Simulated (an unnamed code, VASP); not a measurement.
LiP3: VASP beside the unnamed code

```xyz
8
Lattice="0.0000 4.1580 4.3913 4.1564 0.0000 4.3913 4.1564 4.1580 0.0000" Properties=species:S:1:pos:R:3 pbc="T T T"
Li    2.0782    2.0790    1.5456
Li    4.1564    4.1580    8.1325
P     3.9663    2.2703    4.8368
P     4.3465    6.0458    4.8368
P     2.2683    4.3493    2.6412
P     6.0445    3.9668    2.6412
P     6.2346    6.2370    5.9342
P     4.1564    4.1580    3.7386
```

Alike in both runs: functional PBE; k mesh 6 × 6 × 6; occupations gaussian, width 0.02 eV; no spin polarisation.

The unnamed code relaxed the structure, and its values are those at the end. VASP's run is a single point on that final structure, the one shown.

|  | VASP | unnamed code |
| --- | --- | --- |
| version | VASP 6.6.1 | unnamed code |
| potentials or method | VASP PAW PBE potentials, release 64 (Li_sv, P) | scalar-relativistic, plane waves, PAW |
| plane-wave cutoff (eV) | 520 | 420 |
| valence electrons in the cell | 36 | 36 |

The unnamed code gave:

- gap on the k mesh at the Fermi level (eV): 0.77
- least direct gap on the mesh (eV): 0.77
- rms of the force components (eV/Å): 0.002

Question: Which values does VASP return?

Answer: gap on the k mesh at the Fermi level (eV): 0.77; least direct gap on the mesh (eV): 0.77; rms of the force components (eV/Å): 0.017.

With one functional, cell and mesh, what is left measures potentials, basis and numerics.

Noted on VASP's run: the cutoff is under 1.25 times that of the potentials, so the pressure is a little rough.

Run times:

- unnamed code: 90 s of wall time on 1 thread of an Arm Neoverse V2, started by `dft run input.yaml --threads 1 --pin off --max-ram 2560MiB --backend cpu --events-out ev --progress --plain --runs-dir out`.

Each run was timed once on a host shared with other jobs, which can slow it. The unnamed code's time covers its whole relaxation, of 5 steps. The unnamed code was a development build. These times show the scale of the cost.
